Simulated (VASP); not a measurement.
# BAs in VASP: single point with r2SCAN+rVV10

Aim: the single point of BAs with r2SCAN+rVV10.

All numbers are computed with VASP 6.6.1; they aren't measurements. Logs are shortened: lines on timing, memory, paths and dates and some standing lists are left out, and cuts for length are marked.

### 1 The cell of the first run

The cell holds a slab with vacuum, 2 atoms: a = 3.451 Å, b = 3.451 Å, c = 21.820 Å, α = 90.00°, β = 90.00°, γ = 120.00°.

### 2 Single point, r2SCAN+rVV10

POSCAR reads:

```
BAs
1.0
    3.4506422843      0.0000000000      0.0000000000
   -1.7253211422      2.9883438775      0.0000000000
    0.0000000000      0.0000000000     21.8200000000
B As
1 1
Direct
    0.0000000000      0.0000000000      0.6686566903
    0.3333333333      0.6666666667      0.6684366088
```

INCAR.step1 reads:

```
SYSTEM = BAs
PREC = Accurate ; ENCUT = 460
ISMEAR = 0 ; SIGMA = 0.04
LREAL = .False. ; LASPH = .True.
NELM = 120 ; LDIPOL = .True.
IDIPOL = 3 ; DIPOL = 0.5 0.5 0.669
NBANDS = 11 ; GGA = PE
ALGO = Normal ; EDIFF = 1E-5
LWAVE = .True. ; LCHARG = .False.
GGA_COMPAT = .False. ; NELMDL = -8
```

INCAR.step2 reads:

```
SYSTEM = BAs
PREC = Accurate ; ENCUT = 460
EDIFF = 1E-6 ; ISMEAR = 0
SIGMA = 0.04 ; LREAL = .False.
LASPH = .True. ; NELM = 120
ALGO = Normal ; ISIF = 2
LWAVE = .False. ; LCHARG = .True.
LDIPOL = .True. ; IDIPOL = 3
DIPOL = 0.5 0.5 0.669 ; METAGGA = R2SCAN
LMIXTAU = .True. ; LUSE_VDW = .True.
IVDW_NL = 2 ; BPARAM = 11.95
CPARAM = 0.0093 ; LELF = .True.
LVHAR = .True. ; LVACPOTAV = .True.
NBANDS = 11 ; ISTART = 1
GGA_COMPAT = .False.
```

KPOINTS reads:

```
regular mesh
0
Gamma
  12 12 1
  0 0 0
```

Potentials or basis: VASP PAW PBE potentials, release 64 (B, As).

The run is started by

```
$ cat potpaw_PBE.64/B/POTCAR potpaw_PBE.64/As/POTCAR > POTCAR
$ cp INCAR.step1 INCAR
$ mpirun -np 1 vasp_std > vasp.out
$ cp INCAR.step2 INCAR
$ mpirun -np 1 vasp_std > vasp.out
```

OUTCAR:

```text
SYSTEM = BAs
   PREC = Accurate
   ENCUT = 460
   EDIFF = 1E-6
   ISMEAR = 0
   LREAL = .False.
   LASPH = .True.
   NELM = 120
   ISIF = 2
   METAGGA = R2SCAN
   IVDW_NL = 2
   BPARAM = 11.95
   ISTART = 1

 ion  position               nearest neighbor table
   1  0.000  0.000  0.669-   2 1.99   2 1.99   2 1.99
   2  0.333  0.667  0.668-   1 1.99   1 1.99   1 1.99

  LATTYP: Found a hexagonal cell.
 ALAT       =     3.4506422843
 C/A-ratio  =     6.3234604466

  Lattice vectors:

 A1 = (   3.4506422843,   0.0000000000,   0.0000000000)
 A2 = (  -1.7253211422,   2.9883438775,   0.0000000000)
 A3 = (   0.0000000000,   0.0000000000,  21.8200000000)

Analysis of symmetry for initial positions (statically):
=====================================================================
 Subroutine PRICEL returns:
 Original cell was already a primitive cell.

 Routine SETGRP: Setting up the symmetry group for a
 hexagonal supercell.

 Subroutine GETGRP returns: Found  6 space group operations
 (whereof  6 operations were pure point group operations)
 out of a pool of 24 trial point group operations.

The static configuration has the point symmetry C_3v.

Analysis of symmetry for dynamics (positions and initial velocities):
=====================================================================
 Subroutine PRICEL returns:
 Original cell was already a primitive cell.

 Routine SETGRP: Setting up the symmetry group for a
 hexagonal supercell.

 Subroutine GETGRP returns: Found  6 space group operations
 (whereof  6 operations were pure point group operations)
 out of a pool of 24 trial point group operations.

The dynamic configuration has the point symmetry C_3v.

 Subroutine INISYM returns: Found  6 space group operations
 (whereof  6 operations are pure point group operations),
 and found     1 'primitive' translations

----------------------------------------------------------------------------------------

                                     Primitive cell

  volume of cell :     225.0014

  direct lattice vectors                    reciprocal lattice vectors
     3.450642284  0.000000000  0.000000000     0.289801120  0.167316755  0.000000000
    -1.725321142  2.988343878  0.000000000     0.000000000  0.334633510  0.000000000
     0.000000000  0.000000000 21.820000000     0.000000000  0.000000000  0.045829514

  length of vectors
     3.450642284  3.450642284 21.820000000     0.334633510  0.334633510  0.045829514

  position of ions in fractional coordinates (direct lattice)
     0.000000000  0.000000000  0.668656690
     0.333333333  0.666666667  0.668436609

  ion indices of the primitive-cell ions
   primitive index   ion index
                 1           1
                 2           2

----------------------------------------------------------------------------------------

 KPOINTS: regular mesh

Automatic generation of k-mesh.
 Grid dimensions read from file:
 generate k-points for:   12   12    1

 Generating k-lattice:

  Cartesian coordinates                     Fractional coordinates (reciprocal lattice)
     0.024150093  0.013943063  0.000000000     0.083333333 -0.000000000  0.000000000
     0.000000000  0.027886126  0.000000000     0.000000000  0.083333333  0.000000000
     0.000000000  0.000000000  0.045829514     0.000000000  0.000000000  1.000000000

  Length of vectors
     0.027886126  0.027886126  0.045829514

  Shift w.r.t. Gamma in fractional coordinates (k-lattice)
     0.000000000  0.000000000  0.000000000

 Subroutine IBZKPT returns following result:
 ===========================================

 Found     19 irreducible k-points:

 Following reciprocal coordinates:
            Coordinates               Weight
  0.000000  0.000000  0.000000      1.000000
  0.083333  0.000000  0.000000      6.000000
  0.166667  0.000000  0.000000      6.000000
  0.250000  0.000000  0.000000      6.000000
  0.333333 -0.000000  0.000000      6.000000
  0.416667 -0.000000  0.000000      6.000000
[... 11 lines left out ...]
  0.333333  0.250000  0.000000     12.000000
  0.333333  0.333333  0.000000      2.000000
   k-points           NKPTS =     19   k-points in BZ     NKDIM =     19   number of bands    NBANDS=     11
   number of dos      NEDOS =    301   number of ions     NIONS =      2
   total plane-waves  NPLWV =  92160
   dimension x,y,z NGX =    24 NGY =   24 NGZ =  160
   dimension x,y,z NGXF=    48 NGYF=   48 NGZF=  320
   ions per type =               1   1
   NGX,Y,Z   is equivalent  to a cutoff of  11.56, 11.56, 12.19 a.u.
   NGXF,Y,Z  is equivalent  to a cutoff of  23.13, 23.13, 24.38 a.u.
 SYSTEM =  BAs
   PREC   = accura    normal or accurate (medium, high low for compatibility)
   ISTART =      1    job   : 0-new  1-cont  2-samecut
   ICHARG =      0    charge: 1-file 2-atom 10-const
   ISPIN  =      1    spin polarized calculation?
   LNONCOLLINEAR =      F non collinear calculations
   LSORBIT =      F    spin-orbit coupling
   LASPH  =      T    aspherical Exc in radial PAW
   ENCUT  =  460.0 eV  33.81 Ry    5.81 a.u.   6.03  6.03 38.16*2*pi/ulx,y,z
   NELM   =    120;   NELMIN=  2; NELMDL=  0     # of ELM steps
   EDIFF  = 0.1E-05   stopping-criterion for ELM
   LREAL  =      F    real-space projection
   EDIFFG = 0.1E-04   stopping-criterion for IOM
   NSW    =      0    number of steps for IOM
   IBRION =     -1    ionic relax: 0-MD 1-quasi-New 2-CG
   NFREE  =      0    steps in history (QN), initial steepest desc. (CG)
   ISIF   =      2    stress and relaxation
   ISYM   =      2    0-nonsym 1-usesym 2-fastsym
   POTIM  = 0.5000    time-step for ionic-motion
   TEBEG  =    0.0;   TEEND  =   0.0 temperature during run
   PSTRESS=    0.0 pullay stress
   NELECT =       8.0000    total number of electrons
   NUPDOWN=      -1.0000    fix difference up-down
   EMIN   =  10.00;   EMAX   =-10.00  energy-range for DOS
   EFERMI =   0.00;   METHOD = LEGACY
   ISMEAR =     0;   SIGMA  =   0.04  broadening in eV -4-tet -1-fermi 0-gaus
   EFERMI_NEDOS =   21; number of points for ismear=-14 and -15
   IALGO  =     38    algorithm
   IMIX   =      4    mixing-type and parameters
     AMIX     =   0.40;   BMIX     =  1.00
     AMIX_MAG =   1.60;   BMIX_MAG =  1.00
  volume/ion in A,a.u.               =     112.50       759.19
  Fermi-wavevector in a.u.,A,eV,Ry     =   0.538323  1.017283  3.942857  0.289792
  Thomas-Fermi vector in A             =   1.564500
   LORBIT       =      0    0 simple, 1 ext, 2 COOP (PROOUT), +10 PAW based schemes
   METAGGA = R2SCAN    functional components
   LHFCALC =     F    Hartree Fock is set to
   AEXX    =    0.0000 exact exchange contribution
   IVDW_NL    =     2    kernel type
   BPARAM     =11.9500
   IVDW    =     0    specifies the selected vdW correction
   LEPSILON=     F    determine dielectric tensor
   LRPA    =     F    only Hartree local field effects (RPA)
 non-spin polarized calculation
 Gauss-broadening in eV      SIGMA  =   0.04
  energy-cutoff  :      460.00
  volume of cell :      225.00
 maximum number of plane-waves:      5130
   NGX = 13   NGY = 13   NGZ = 77

 number of electron       7.9999999 magnetization

 dipolmoment           0.000000      0.000000      0.000092 electrons x Angstroem

 Free energy of the ion-electron system (eV)
  ---------------------------------------------------
  ext. energy  EPLUGINS =         0.00000000
  ---------------------------------------------------
  free energy    TOTEN  =       -21.05578506 eV

  energy without entropy =      -21.05578506  energy(sigma->0) =      -21.05578506

 E-fermi :  -3.6423     XC(G=0):  -1.9159

 val. band max:       -3.8872405432   @ k =   0.3333   0.3333   0.0000
 cond. band min:      -2.8565934903   @ k =   0.3333   0.3333   0.0000
 fundamental gap:      1.0306470529
 Fermi energy:        -3.6422975495

 k-point     1 :       0.0000    0.0000    0.0000
  band No.  band energies     occupation
      1     -18.0322      2.00000
      2      -7.7330      2.00000
      3      -5.4984      2.00000
      4      -5.4984      2.00000
      5      -0.4154      0.00000
      6       0.3694      0.00000
      7       1.0454      0.00000
      8       1.0454      0.00000
      9       1.3326      0.00000
     10       1.5335      0.00000
     11       2.3996      0.00000

 k-point     2 :       0.0833    0.0000    0.0000
  band No.  band energies     occupation
      1     -17.9349      2.00000
      2      -7.6233      2.00000
      3      -6.1663      2.00000
      4      -5.7050      2.00000
      5      -0.1254      0.00000
      6       0.4812      0.00000
      7       1.2465      0.00000
      8       1.4469      0.00000
      9       1.4654      0.00000
     10       1.6521      0.00000
     11       2.5094      0.00000

 k-point     3 :       0.1667    0.0000    0.0000
  band No.  band energies     occupation
      1     -17.6468      2.00000
      2      -7.5889      2.00000
      3      -7.2977      2.00000
      4      -6.1861      2.00000
      5      -0.2129      0.00000
      6       0.8039      0.00000
      7       1.7798      0.00000
      8       1.9930      0.00000
      9       2.3778      0.00000
     10       2.4714      0.00000
     11       2.5806      0.00000
[... 197 lines left out ...]
 k-point    18 :       0.3333    0.2500    0.0000
  band No.  band energies     occupation
      1     -15.2927      2.00000
      2     -12.0224      2.00000
      3      -9.5015      2.00000
      4      -4.3168      2.00000
      5      -2.4411      0.00000
      6       2.1981      0.00000
      7       3.2646      0.00000
      8       4.2873      0.00000
      9       4.9805      0.00000
     10       5.7774      0.00000
     11       5.8495      0.00000

 k-point    19 :       0.3333    0.3333    0.0000
  band No.  band energies     occupation
      1     -15.1088      2.00000
      2     -12.1131      2.00000
      3      -9.8415      2.00000
      4      -3.8872      2.00000
      5      -2.8566      0.00000
      6       2.9217      0.00000
      7       2.9736      0.00000
      8       4.9631      0.00000
      9       5.4659      0.00000
     10       6.1303      0.00000
     11       6.2793      0.00000

------------------------ aborting loop because EDIFF is reached ----------------------------------------

  FORCE on cell =-STRESS in cart. coord.  units (eV):
  Direction    XX          YY          ZZ          XY          YZ          ZX
  --------------------------------------------------------------------------------------
  -------------------------------------------------------------------------------------
  Total       -2.4094632     -2.4094632     -0.0087794      0.0000000      0.0000000      0.0000000
  in kB      -17.1571684    -17.1571684     -0.0625161      0.0000000      0.0000000      0.0000000
  external PRESSURE =     -11.4589510 kB  Pullay stress =       0.0000000 kB

 VOLUME and BASIS-vectors are now :
 -----------------------------------------------------------------------------
  energy-cutoff  :      460.00
  volume of cell :      225.00
      direct lattice vectors                 reciprocal lattice vectors
     3.450642284  0.000000000  0.000000000     0.289801120  0.167316755  0.000000000
    -1.725321142  2.988343878  0.000000000     0.000000000  0.334633510  0.000000000
     0.000000000  0.000000000 21.820000000     0.000000000  0.000000000  0.045829514

 POSITION                                       TOTAL-FORCE (eV/Angst)
 -----------------------------------------------------------------------------------
      0.00000      0.00000     14.59009         0.000000      0.000000     -0.007078
     -0.00000      1.99223     14.58529        -0.000000     -0.000000      0.007078
 -----------------------------------------------------------------------------------
    total drift:                                0.000002     -0.000001     -0.000007

  FREE ENERGIE OF THE ION-ELECTRON SYSTEM (eV)
  ---------------------------------------------------
  free  energy   TOTEN  =       -21.0557850604 eV

  energy  without entropy=      -21.0557850604  energy(sigma->0) =      -21.05578506

 vacuum level on the upper side and lower side of the slab         1.321         1.320
```

It took 12 min on 1 thread of Intel Xeon 8259CL, shared host; peak memory 0.66 GiB.

What came out:

```yaml
Free_energy: -21.0558 eV
Largest_force: 0.007 eV/Å
Band_gap_on_the_k_mesh: 1.03 eV
```

Forces in eV/Å, atoms in the order of the input:
```
B    0.000  0.000 -0.007
As   0.000  0.000  0.007
```

Caveat: the PAW data sets were made with another functional, which shifts forces and pressure a little.
